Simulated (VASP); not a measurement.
# Bi5Au in VASP: single point with PBE

Aim: the single point of Bi5Au with PBE.

Everything below comes from runs of VASP 6.6.1. Logs are shortened: lines on timing, memory, paths and dates and some standing lists are left out, and cuts for length are marked.

## 1. The cell of the first run

The typed cell holds 12 atoms: a = 6.314 Å, b = 6.314 Å, c = 9.696 Å, α = 90.02°, β = 90.07°, γ = 90.00°.

## 2. Single point, PBE

File INCAR:

```
SYSTEM = Bi5Au
PREC = Accurate
ENCUT = 520
EDIFF = 1E-6
ISMEAR = 0
SIGMA = 0.1
LREAL = .False.
LASPH = .True.
NELM = 80
ALGO = Fast
ISIF = 2
LWAVE = .False.
LCHARG = .True.
GGA = PE
LELF = .True.
LVHAR = .True.
ISYM = 0
NBANDS = 98
```

File KPOINTS:

```
Automatic mesh
0
Gamma
  3 3 2
  0 0 0
```

File POSCAR:

```
Bi5Au
1.0
   -4.4354423231     -3.5217172943      2.7914532787
   -4.4348349405      2.7994498301     -3.5154971087
    1.1214804169     -6.7977307238     -6.8222210164
Au Bi
2 10
Direct
    0.1657121162      0.1663581068      0.6849980004
    0.6656881934      0.6623295064      0.9817333740
    0.6646246117      0.6666406064      0.6904359495
    0.1645689032      0.6667462967      0.6646800592
    0.6654947819      0.1668452165      0.6690545446
    0.6663449161      0.6617942077      0.2697757030
    0.1662669289      0.6662834605      0.3312895651
    0.6651328356      0.1624311769      0.3354554117
    0.1650519421      0.1669278944      0.3970140680
    0.1659036579      0.6618281192      0.9976976983
    0.6668350843      0.1619472954      0.0020742135
    0.1667793081      0.1620323449     -0.0237326232
```

Potentials or basis: VASP PAW PBE potentials, release 64 (Au, Bi_d).

The run is started by

```bash
cat potpaw_PBE.64/Au/POTCAR potpaw_PBE.64/Bi_d/POTCAR > POTCAR
mpirun -np 1 vasp_std > vasp.out
```

OUTCAR:

```text
SYSTEM = Bi5Au
   PREC = Accurate
   ENCUT = 520
   EDIFF = 1E-6
   ISMEAR = 0
   LREAL = .False.
   LASPH = .True.
   NELM = 80
   ISIF = 2
   GGA = PE
   ISYM = 0

 ion  position               nearest neighbor table
   1  0.166  0.166  0.685-   9 2.79  12 2.82   5 3.16   4 3.16   5 3.16   4 3.17
   2  0.666  0.662  0.982-   6 2.79   3 2.82  10 3.16  11 3.16  10 3.16  11 3.17
   3  0.665  0.667  0.690-   2 2.82   5 3.16   5 3.17   4 3.17   4 3.17
   4  0.165  0.667  0.665-   1 3.16   1 3.17   3 3.17   3 3.17  10 3.23   7 3.23
   5  0.665  0.167  0.669-   1 3.16   1 3.16   3 3.16   3 3.17  11 3.23   8 3.23
   6  0.666  0.662  0.270-   2 2.79   7 3.21   7 3.21   8 3.22   8 3.22
   7  0.166  0.666  0.331-   6 3.21   6 3.21   9 3.22   9 3.22   4 3.23  10 3.23
   8  0.665  0.162  0.335-   9 3.21   9 3.21   6 3.22   6 3.22  11 3.23   5 3.23
   9  0.165  0.167  0.397-   1 2.79   8 3.21   8 3.21   7 3.22   7 3.22
  10  0.166  0.662  0.998-   2 3.16   2 3.16  12 3.16  12 3.17   4 3.23   7 3.23
  11  0.667  0.162  0.002-   2 3.16   2 3.17  12 3.17  12 3.17   5 3.23   8 3.23
  12  0.167  0.162  0.976-   1 2.82  10 3.16  10 3.17  11 3.17  11 3.17

IMPORTANT INFORMATION: All symmetrisations will be switched off!
NOSYMM: (Re-)initialisation of all symmetry stuff for point group C_1.

----------------------------------------------------------------------------------------

                                     Primitive cell

  volume of cell :     386.5309

  direct lattice vectors                    reciprocal lattice vectors
    -4.435442323 -3.521717294  2.791453279    -0.111235266 -0.088474129  0.069870960
    -4.434834941  2.799449830 -3.515497109    -0.111249788  0.070185869 -0.088221871
     1.121480417 -6.797730724 -6.822221016     0.011812907 -0.072367872 -0.072529862

  length of vectors
     6.314099517  6.313746924  9.695852769     0.158375841  0.158384564  0.103136970

  position of ions in fractional coordinates (direct lattice)
     0.165712116  0.166358107  0.684998000
     0.665688193  0.662329506  0.981733374
     0.664624612  0.666640606  0.690435949
     0.164568903  0.666746297  0.664680059
     0.665494782  0.166845217  0.669054545
     0.666344916  0.661794208  0.269775703
     0.166266929  0.666283460  0.331289565
     0.665132836  0.162431177  0.335455412
     0.165051942  0.166927894  0.397014068
     0.165903658  0.661828119  0.997697698
     0.666835084  0.161947295  0.002074214
     0.166779308  0.162032345  0.976267377

  ion indices of the primitive-cell ions
   primitive index   ion index
                 1           1
                 2           2
                 3           3
                 4           4
                 5           5
                 6           6
                 7           7
[... 77 lines left out ...]
   ISMEAR =     0;   SIGMA  =   0.10  broadening in eV -4-tet -1-fermi 0-gaus
   EFERMI_NEDOS =   21; number of points for ismear=-14 and -15
   IALGO  =     68    algorithm
   IMIX   =      4    mixing-type and parameters
     AMIX     =   0.40;   BMIX     =  1.00
     AMIX_MAG =   1.60;   BMIX_MAG =  1.00
  volume/ion in A,a.u.               =      32.21       217.37
  Fermi-wavevector in a.u.,A,eV,Ry     =   1.249845  2.361865 21.253839  1.562113
  Thomas-Fermi vector in A             =   2.383867
   LORBIT       =      0    0 simple, 1 ext, 2 COOP (PROOUT), +10 PAW based schemes
   GGA     = PE    functional components
   LHFCALC =     F    Hartree Fock is set to
   AEXX    =    0.0000 exact exchange contribution
   IVDW    =     0    specifies the selected vdW correction
   LEPSILON=     F    determine dielectric tensor
   LRPA    =     F    only Hartree local field effects (RPA)
 non-spin polarized calculation
 RMM-DIIS sequential band-by-band and
 Gauss-broadening in eV      SIGMA  =   0.10
  energy-cutoff  :      520.00
  volume of cell :      386.53
 maximum number of plane-waves:     10475
   NGX = 23   NGY = 23   NGZ = 37

 number of electron     171.9999993 magnetization

 Free energy of the ion-electron system (eV)
  ---------------------------------------------------
  ext. energy  EPLUGINS =         0.00000000
  ---------------------------------------------------
  free energy    TOTEN  =       -46.12406672 eV

  energy without entropy =      -46.11373344  energy(sigma->0) =      -46.11890008

 E-fermi :   6.6483     XC(G=0):  -9.8341

 val. band max:        6.5995007281   @ k =  -0.3333   0.3333   0.0000
 cond. band min:       7.0199042292   @ k =   0.3333   0.3333  -0.0000
 fundamental gap:      0.4204035011
 Fermi energy:         6.6482765402

 k-point     1 :       0.0000    0.0000    0.0000
  band No.  band energies     occupation
      1     -16.4508      2.00000
      2     -16.4350      2.00000
      3     -16.3875      2.00000
      4     -16.3687      2.00000
      5     -16.3536      2.00000
      6     -16.3123      2.00000
[... 999 lines left out ...]
     97       9.0659      0.00000
     98       9.1658      0.00000

------------------------ aborting loop because EDIFF is reached ----------------------------------------

  FORCE on cell =-STRESS in cart. coord.  units (eV):
  Direction    XX          YY          ZZ          XY          YZ          ZX
  --------------------------------------------------------------------------------------
  -------------------------------------------------------------------------------------
  Total       -0.1582334     -0.1175049     -0.1255062      0.0548474      0.0323097     -0.0195676
  in kB       -0.6558804     -0.4870599     -0.5202254      0.2273434      0.1339243     -0.0811081
  external PRESSURE =      -0.5543885 kB  Pullay stress =       0.0000000 kB

 VOLUME and BASIS-vectors are now :
 -----------------------------------------------------------------------------
  energy-cutoff  :      520.00
  volume of cell :      386.53
      direct lattice vectors                 reciprocal lattice vectors
    -4.435442323 -3.521717294  2.791453279    -0.111235266 -0.088474129  0.069870960
    -4.434834941  2.799449830 -3.515497109    -0.111249788  0.070185869 -0.088221871
     1.121480417 -6.797730724 -6.822221016     0.011812907 -0.072367872 -0.072529862

 POSITION                                       TOTAL-FORCE (eV/Angst)
 -----------------------------------------------------------------------------------
     -0.70457     -4.77431     -4.79546         0.006007      0.003665      0.006311
     -4.78895     -7.16377     -7.16778        -0.005753     -0.004847     -0.007533
     -5.13003     -5.16779     -5.19861         0.002403     -0.002606      0.004470
     -2.94142     -3.23136     -6.41915         0.001876     -0.007164      0.001668
     -2.94136     -6.42466     -3.29328         0.001693     -0.000609      0.003151
     -5.58793     -2.32788     -2.30693        -0.002740      0.008972      0.003661
     -3.32079     -0.97234     -4.13832         0.004549     -0.004439     -0.002577
     -3.29431     -4.16803     -1.00289        -0.004485      0.004165      0.002024
     -1.02713     -2.81275     -2.83462         0.002325     -0.006781     -0.001066
     -2.55206     -5.51359     -8.67006        -0.001717      0.000914     -0.002832
     -3.67359     -1.90914      1.27796        -0.001953      0.007123     -0.001659
     -0.36346     -6.77015     -6.76438        -0.002204      0.001606     -0.005619
 -----------------------------------------------------------------------------------
    total drift:                               -0.001046     -0.000120      0.000208

  FREE ENERGIE OF THE ION-ELECTRON SYSTEM (eV)
  ---------------------------------------------------
  free  energy   TOTEN  =       -46.1240667210 eV

  energy  without entropy=      -46.1137334355  energy(sigma->0) =      -46.11890008
```

OSZICAR:

```text
N       E                     dE             d eps       ncg     rms          rms(c)
DAV:   1     0.235472229556E+04    0.23547E+04   -0.84554E+04  1960   0.212E+03
DAV:   2     0.316285294849E+03   -0.20384E+04   -0.20103E+04  1960   0.630E+02
DAV:   3    -0.200739362622E+02   -0.33636E+03   -0.32340E+03  2120   0.249E+02
DAV:   4    -0.456479871110E+02   -0.25574E+02   -0.24797E+02  2176   0.654E+01
DAV:   5    -0.469460069222E+02   -0.12980E+01   -0.12930E+01  2398   0.138E+01    0.694E+00
RMM:   6    -0.461741996251E+02    0.77181E+00   -0.54802E+00  2089   0.545E+00    0.459E+00
RMM:   7    -0.461275196359E+02    0.46680E-01   -0.41140E-01  2633   0.257E+00    0.280E+00
RMM:   8    -0.461239957215E+02    0.35239E-02   -0.22422E-01  2215   0.166E+00    0.461E-01
RMM:   9    -0.461224194741E+02    0.15762E-02   -0.82700E-02  2975   0.111E+00    0.273E-01
RMM:  10    -0.461238927467E+02   -0.14733E-02   -0.19337E-02  3049   0.411E-01    0.103E-01
RMM:  11    -0.461240663400E+02   -0.17359E-03   -0.25945E-03  3317   0.159E-01    0.531E-02
RMM:  12    -0.461240641487E+02    0.21913E-05   -0.32998E-04  3047   0.619E-02    0.801E-03
RMM:  13    -0.461240683934E+02   -0.42447E-05   -0.10368E-04  3160   0.300E-02    0.632E-03
RMM:  14    -0.461240668552E+02    0.15383E-05   -0.15643E-05  1930   0.133E-02    0.265E-03
RMM:  15    -0.461240667210E+02    0.13411E-06   -0.55558E-06  1914   0.829E-03
   1 F= -.46124067E+02 E0= -.46118900E+02  d E =-.103333E-01
```

It took 14 min on 1 thread of Intel Xeon Platinum 8488C (Sapphire Rapids), shared host; peak memory 0.56 GiB.

Results:

```yaml
Free_energy: -46.1241 eV
Pressure: -0.1 GPa
Largest_force: 0.011 eV/Å
Band_gap_on_the_k_mesh: zero (bands 86 and 87 overlap by 1.66 eV)
```

Forces on the atoms (eV/Å):
```
Au   0.006  0.004  0.006
Au  -0.006 -0.005 -0.008
Bi   0.002 -0.003  0.004
Bi   0.002 -0.007  0.002
Bi   0.002 -0.001  0.003
Bi  -0.003  0.009  0.004
Bi   0.005 -0.004 -0.003
Bi  -0.004  0.004  0.002
Bi   0.002 -0.007 -0.001
Bi  -0.002  0.001 -0.003
Bi  -0.002  0.007 -0.002
Bi  -0.002  0.002 -0.006
```

Caveat: spin-orbit coupling is left out, which moves the levels of the heavy elements.

The gap in the log of VASP goes by the Fermi energy; the results here count the filled bands.